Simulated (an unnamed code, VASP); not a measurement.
AsSe3 in VASP and in the unnamed code

```xyz
4
Lattice="0.0000 4.1683 4.1683 4.1683 0.0000 4.1683 4.1683 4.1683 0.0000" Properties=species:S:1:pos:R:3 pbc="T T T"
As    0.0000    0.0000    0.0000
Se    2.0842    2.0842    2.0842
Se    6.2525    6.2525    6.2525
Se    4.1683    4.1683    4.1683
```

Change from the starting cell: species swapped into the Rb3Cd type (Fm-3m, No. 225).

Alike in both runs: task relaxation of cell and atoms; functional PBE; k mesh 4 × 4 × 4; occupations gaussian, width 0.1 eV; no spin polarisation.

|  | VASP | unnamed code |
| --- | --- | --- |
| version | VASP 6.6.1 | unnamed code |
| potentials or method | VASP PAW PBE potentials, release 64 (As, Se), cutoff 600 eV | scalar-relativistic, plane waves, PAW |
| valence electrons in the cell | 23 | 63 |

The unnamed code gave:

```
gap on the k mesh at the Fermi level, each at its own relaxed structure (eV) : none
relaxed volume (Å³/atom)                                                     : 20.17
relaxed cell length with the largest relative difference (Å)                 : 4.850
```

Question: Which values does VASP return?

Answer: gap on the k mesh at the Fermi level, each at its own relaxed structure (eV): none; relaxed volume (Å³/atom): 20.19; relaxed cell length with the largest relative difference (Å): 4.852.

A gap of «none» marks a metal or a gap that the smearing closes. VASP's potentials hold 23 valence electrons a cell and the unnamed code's 63, so a difference there can come from the potentials and not from the codes.

Noted on VASP's run: the volume moved by over 15 %.

Cost of the runs:

- unnamed code: 18 s of wall time on 1 thread of an Arm Neoverse V2, started by `dft run input.yaml --threads 1 --pin off --max-ram 2560MiB --backend cpu --events-out ev --progress --plain --runs-dir out`.

Each time is that of a single run on a host shared with other jobs, which can slow it. The unnamed code's time covers its whole relaxation, of 8 steps. The unnamed code was a development build. These times show the scale of the cost.
